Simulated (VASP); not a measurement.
# HfTe2 in VASP: a series of runs

The runs below take HfTe2 through single point, with PBE+D3(BJ).

Everything below comes from runs of VASP 6.6.1. Logs are shortened: lines on timing, memory, paths and dates and some standing lists are left out, and cuts for length are marked.

## (1) The cell of the first run

The cell holds a slab with vacuum, 3 atoms: a = 4.009 Å, b = 4.009 Å, c = 32.000 Å, α = 90.00°, β = 90.00°, γ = 120.00°.

## (2) Single point, PBE+D3(BJ)

The input, INCAR:

```
SYSTEM = HfTe2
ALGO = Normal
DIPOL = 0.5 0.5 0.500
EDIFF = 1E-6
ENCUT = 400
GGA = PE
GGA_COMPAT = .FALSE.
IDIPOL = 3
ISIF = 2
ISMEAR = 0
IVDW = 12
LASPH = .TRUE.
LCHARG = .TRUE.
LDIPOL = .TRUE.
LELF = .TRUE.
LREAL = .FALSE.
LVACPOTAV = .TRUE.
LVHAR = .TRUE.
LWAVE = .FALSE.
NBANDS = 18
NELM = 120
NELMDL = -8
PREC = Accurate
SIGMA = 0.1
```

The input, KPOINTS:

```
k-points
0
G
  12 12 1
  0 0 0
```

The input, POSCAR:

```
HfTe2
1.0
    4.0090000000      0.0000000000      0.0000000000
   -2.0045000000      3.4718958438      0.0000000000
    0.0000000000      0.0000000000     32.0000000000
Hf Te
1 2
Direct
    0.0000000000      0.0000000000      0.5000000000
    0.3333333333      0.6666666667      0.5599843750
    0.6666666667      0.3333333333      0.4400156250
```

Potentials or basis: VASP PAW PBE potentials, release 64 (Hf_pv, Te).

Command:

```bash
> cat potpaw_PBE.64/Hf_pv/POTCAR potpaw_PBE.64/Te/POTCAR > POTCAR
> mpirun -np 1 vasp_std > vasp.out
```

OUTCAR:

```text
SYSTEM = HfTe2
   EDIFF = 1E-6
   ENCUT = 400
   GGA = PE
   ISIF = 2
   ISMEAR = 0
   IVDW = 12
   LASPH = .TRUE.
   LREAL = .FALSE.
   NELM = 120
   NELMDL = -8
   PREC = Accurate
 IVDW          = 12

 ion  position               nearest neighbor table
   1  0.000  0.000  0.500-   2 3.01   3 3.01   3 3.01   2 3.01   3 3.01   2 3.01
   2  0.333  0.667  0.560-   1 3.01   1 3.01   1 3.01
   3  0.667  0.333  0.440-   1 3.01   1 3.01   1 3.01

  LATTYP: Found a hexagonal cell.
 ALAT       =     4.0090000000
 C/A-ratio  =     7.9820404091

  Lattice vectors:

 A1 = (   4.0090000000,   0.0000000000,   0.0000000000)
 A2 = (  -2.0045000000,   3.4718958438,   0.0000000000)
 A3 = (   0.0000000000,   0.0000000000,  32.0000000000)

Analysis of symmetry for initial positions (statically):
=====================================================================
 Subroutine PRICEL returns:
 Original cell was already a primitive cell.

 Routine SETGRP: Setting up the symmetry group for a
 hexagonal supercell.

 Subroutine GETGRP returns: Found 12 space group operations
 (whereof 12 operations were pure point group operations)
 out of a pool of 24 trial point group operations.

The static configuration has the point symmetry D_3d.

Analysis of symmetry for dynamics (positions and initial velocities):
=====================================================================
 Subroutine PRICEL returns:
 Original cell was already a primitive cell.

 Routine SETGRP: Setting up the symmetry group for a
 hexagonal supercell.

 Subroutine GETGRP returns: Found 12 space group operations
 (whereof 12 operations were pure point group operations)
 out of a pool of 24 trial point group operations.

The dynamic configuration has the point symmetry D_3d.

 Subroutine INISYM returns: Found 12 space group operations
 (whereof 12 operations are pure point group operations),
 and found     1 'primitive' translations

----------------------------------------------------------------------------------------

                                     Primitive cell

  volume of cell :     445.4026

  direct lattice vectors                    reciprocal lattice vectors
     4.009000000  0.000000000  0.000000000     0.249438763  0.144013537  0.000000000
    -2.004500000  3.471895844  0.000000000     0.000000000  0.288027074  0.000000000
     0.000000000  0.000000000 32.000000000     0.000000000  0.000000000  0.031250000

  length of vectors
     4.009000000  4.009000000 32.000000000     0.288027074  0.288027074  0.031250000

[... 81 lines left out ...]
   NFREE  =      0    steps in history (QN), initial steepest desc. (CG)
   ISIF   =      2    stress and relaxation
   ISYM   =      2    0-nonsym 1-usesym 2-fastsym
   POTIM  = 0.5000    time-step for ionic-motion
   TEBEG  =    0.0;   TEEND  =   0.0 temperature during run
   PSTRESS=    0.0 pullay stress
   NELECT =      22.0000    total number of electrons
   NUPDOWN=      -1.0000    fix difference up-down
   EMIN   =  10.00;   EMAX   =-10.00  energy-range for DOS
   EFERMI =   0.00;   METHOD = LEGACY
   ISMEAR =     0;   SIGMA  =   0.10  broadening in eV -4-tet -1-fermi 0-gaus
   EFERMI_NEDOS =   21; number of points for ismear=-14 and -15
   IALGO  =     38    algorithm
   IMIX   =      4    mixing-type and parameters
     AMIX     =   0.40;   BMIX     =  1.00
     AMIX_MAG =   1.60;   BMIX_MAG =  1.00
  volume/ion in A,a.u.               =     148.47      1001.91
  Fermi-wavevector in a.u.,A,eV,Ry     =   0.600664  1.135090  4.908942  0.360797
  Thomas-Fermi vector in A             =   1.652607
   LORBIT       =      0    0 simple, 1 ext, 2 COOP (PROOUT), +10 PAW based schemes
   GGA     = PE    functional components
   LHFCALC =     F    Hartree Fock is set to
   AEXX    =    0.0000 exact exchange contribution
   IVDW    =    12    specifies the selected vdW correction
   LEPSILON=     F    determine dielectric tensor
   LRPA    =     F    only Hartree local field effects (RPA)
 non-spin polarized calculation
 Gauss-broadening in eV      SIGMA  =   0.10
  energy-cutoff  :      400.00
  volume of cell :      445.40
 maximum number of plane-waves:      8205
 NGX is ok and might be reduce to    28
   NGX = 13   NGY = 13   NGZ =105

 number of electron      22.0000002 magnetization

 dipolmoment           0.000000      0.000000     -0.000000 electrons x Angstroem

 Free energy of the ion-electron system (eV)
  ---------------------------------------------------
  ext. energy  EPLUGINS =         0.00000000
  ---------------------------------------------------
  free energy    TOTEN  =       -18.44186860 eV

  energy without entropy =      -18.43648407  energy(sigma->0) =      -18.43917633

 E-fermi :  -2.6252     XC(G=0):  -2.4001

 val. band max:       -2.6485948025   @ k =   0.4167   0.0000   0.0000
 cond. band min:      -2.5745288643   @ k =   0.0833   0.0000   0.0000
 fundamental gap:      0.0740659382
 Fermi energy:        -2.6252436374

 k-point     1 :       0.0000    0.0000    0.0000
  band No.  band energies     occupation
      1     -34.5238      2.00000
      2     -34.5238      2.00000
      3     -34.4740      2.00000
      4     -14.1963      2.00000
      5     -13.5015      2.00000
      6      -7.0031      2.00000
[... 376 lines left out ...]
      5     -12.8918      2.00000
      6      -6.5363      2.00000
[... 10 lines left out ...]
     17       1.4578      0.00000
     18       3.4216      0.00000

------------------------ aborting loop because EDIFF is reached ----------------------------------------

 Edisp (eV)   -0.83877

 E8    (eV) :    -0.4275

  FORCE on cell =-STRESS in cart. coord.  units (eV):
  Direction    XX          YY          ZZ          XY          YZ          ZX
  --------------------------------------------------------------------------------------
  -------------------------------------------------------------------------------------
  Total      -3.49990    -3.49990    -5.35463    -0.00000     0.00000     0.00000
  in kB     -12.58965   -12.58965   -19.26136    -0.00000     0.00000     0.00000
  external pressure =      -14.81 kB  Pullay stress =        0.00 kB

 VOLUME and BASIS-vectors are now :
 -----------------------------------------------------------------------------
  energy-cutoff  :      400.00
  volume of cell :      445.40
      direct lattice vectors                 reciprocal lattice vectors
     4.009000000  0.000000000  0.000000000     0.249438763  0.144013537  0.000000000
    -2.004500000  3.471895844  0.000000000     0.000000000  0.288027074  0.000000000
     0.000000000  0.000000000 32.000000000     0.000000000  0.000000000  0.031250000

 POSITION                                       TOTAL-FORCE (eV/Angst)
 -----------------------------------------------------------------------------------
      0.00000      0.00000     16.00000        -0.000000      0.000000     -0.000000
     -0.00000      2.31460     17.91950        -0.000000      0.000000     -1.389595
      2.00450      1.15730     14.08050         0.000000      0.000000      1.389595
 -----------------------------------------------------------------------------------
    total drift:                               -0.000000     -0.000000      0.000000

  FREE ENERGIE OF THE ION-ELECTRON SYSTEM (eV)
  ---------------------------------------------------
  free  energy   TOTEN  =       -19.2806378053 eV

  energy  without entropy=      -19.2752532770  energy(sigma->0) =      -19.27794554

 vacuum level on the upper side and lower side of the slab         2.078         2.078
```

OSZICAR:

```text
N       E                     dE             d eps       ncg     rms          rms(c)
DAV:   1     0.802506691380E+02    0.80251E+02   -0.77303E+03   900   0.677E+02
DAV:   2    -0.110195713589E+02   -0.91270E+02   -0.89589E+02   932   0.130E+02
DAV:   3    -0.195162811204E+02   -0.84967E+01   -0.84668E+01  1012   0.392E+01
DAV:   4    -0.197341721814E+02   -0.21789E+00   -0.21764E+00  1118   0.702E+00
[... 16 lines left out ...]
DAV:  21    -0.184418182941E+02   -0.20380E-04   -0.65159E-07   800   0.305E-03    0.549E-03
DAV:  22    -0.184418544226E+02   -0.36129E-04   -0.70607E-07   704   0.250E-03    0.208E-03
DAV:  23    -0.184418603475E+02   -0.59249E-05   -0.11399E-07   748   0.104E-03    0.228E-03
DAV:  24    -0.184418677301E+02   -0.73825E-05   -0.15520E-07   654   0.937E-04    0.154E-03
DAV:  25    -0.184418685983E+02   -0.86819E-06   -0.30328E-08   674   0.452E-04
   1 F= -.19280638E+02 E0= -.19277946E+02  d E =-.538453E-02
```

Wall time 6.1 min (1 thread of Intel Xeon (Emerald Rapids), shared host); peak memory 0.47 GiB.

What came out:

```
Free energy                : -19.2806 eV
Largest force              : 1.390 eV/Å
Band gap on the k mesh     : zero (bands 11 and 12 overlap by 0.43 eV)
Dispersion energy per atom : -0.280 eV
```

Forces in eV/Å, atoms in the order of the input:
```
Hf   0.000  0.000  0.000
Te   0.000  0.000 -1.390
Te   0.000  0.000  1.390
```

Caveat: spin-orbit coupling is left out, which moves the levels of the heavy elements.

## (3) Single point, PBE+D3(BJ)

The input, INCAR:

```
SYSTEM = HfTe2
  PREC = Accurate
  ENCUT = 400
  EDIFF = 1E-6
  ISMEAR = 0
  SIGMA = 0.1
  LREAL = .FALSE.
  LASPH = .TRUE.
  NELM = 120
  ALGO = Normal
  ISIF = 2
  LWAVE = .FALSE.
  LCHARG = .TRUE.
  LDIPOL = .TRUE.
  IDIPOL = 3
  DIPOL = 0.5 0.5 0.500
  GGA = PE
  IVDW = 12
  LELF = .TRUE.
  LVHAR = .TRUE.
  LVACPOTAV = .TRUE.
  NBANDS = 18
  GGA_COMPAT = .FALSE.
  NELMDL = -8
```

The input, KPOINTS:

```
regular mesh
0
G
  12 12 1
  0 0 0
```

The input, POSCAR:

```
HfTe2
1.0
    4.0090000000      0.0000000000      0.0000000000
   -2.0045000000      3.4718958438      0.0000000000
    0.0000000000      0.0000000000     32.0000000000
Hf Te
1 2
Direct
    0.0000000000      0.0000000000      0.5000000000
    0.3333333333      0.6666666667      0.5502656250
    0.6666666667      0.3333333333      0.4497343750
```

Potentials or basis: VASP PAW PBE potentials, release 64 (Hf_pv, Te).

Command:

```bash
> cat potpaw_PBE.64/Hf_pv/POTCAR potpaw_PBE.64/Te/POTCAR > POTCAR
> mpirun -np 1 vasp_std > vasp.out
```

Run time: 4.2 min. Hardware: 1 thread of Intel Xeon 8481C, shared host; peak memory 0.47 GiB.

It converged, with:

* Free energy: -19.3718 eV
* Largest force: 1.268 eV/Å
* Band gap on the k mesh: 0.03 eV (least direct gap 0.58 eV)
* Dispersion energy per atom: -0.300 eV

Forces in eV/Å, atoms in the order of the input:
```
Hf   0.000  0.000  0.000
Te   0.000  0.000  1.268
Te   0.000  0.000 -1.268
```

Levels at points of the mesh, in eV from the valence-band top:
| k point | band 7 | band 8 | band 9 | band 10 | band 11 | band 12 | band 13 | band 14 | band 15 | band 16 |
| --- | --- | --- | --- | --- | --- | --- | --- | --- | --- | --- |
| (0.00, 0.00, 0.00) | -2.80 | -2.80 | -1.26 | 0.00 | 0.00 | 0.58 | 0.58 | 1.11 | 3.83 | 4.03 |
| (0.50, 0.00, 0.00) | -3.84 | -2.69 | -2.66 | -1.87 | -1.53 | 0.03 | 1.90 | 1.99 | 3.89 | 4.40 |

Caveat: the smearing spreads over this small gap; semilocal functionals underestimate gaps, and a narrow one can read as zero; spin-orbit coupling is left out, which moves the levels of the heavy elements.

(Continued in part 2 of 2.)

The gap in the log of VASP goes by the Fermi energy; the results here count the filled bands.